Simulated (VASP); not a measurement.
A run of VASP 6.6.1 is set up as follows.

The input INCAR:

```
SYSTEM = Sb
PREC = Accurate
ENCUT = 500
EDIFF = 1E-6
ISMEAR = 0
SIGMA = 0.15
LREAL = .False.
LASPH = .True.
NELM = 120
ALGO = Normal
ISIF = 2
LWAVE = .False.
LCHARG = .False.
GGA = PS
NBANDS = 8
GGA_COMPAT = .False.
```

Contents of KPOINTS:

```
regular mesh
0
Gamma
  18 18 18
  0 0 0
```

The input POSCAR:

```
Sb
1.0
   -1.9274811129      1.9274811129      1.9274811129
    1.9274811129     -1.9274811129      1.9274811129
    1.9274811129      1.9274811129     -1.9274811129
Sb
1
Direct
    0.0000000000      0.0000000000      0.0000000000
```

Potentials or basis: VASP PAW PBE potentials, release 64 (Sb).

Launch:

```console
$ cat potpaw_PBE.64/Sb/POTCAR > POTCAR
$ mpirun -np 1 vasp_std > vasp.out
```

Estimate the band gap on the k mesh.

zero (an odd number of electrons rules out a gap without spin polarisation).

Estimate the pressure.

-5.6 GPa.

Caveat: the cell differs from its parent crystal (strain +0.030 along x and y, +0.030 along z); the cell stands under tension; the PAW data sets were made with another functional, which shifts forces and pressure a little; spin-orbit coupling is left out, which moves the levels of the heavy elements; an odd number of electrons without spin polarisation forces a metal; a magnetic or distorted state may lie lower.

Run time: the PBEsol single point behind this took 17 s of wall time on one MPI rank of Intel Xeon 8481C. The host was shared, so the time is rough.
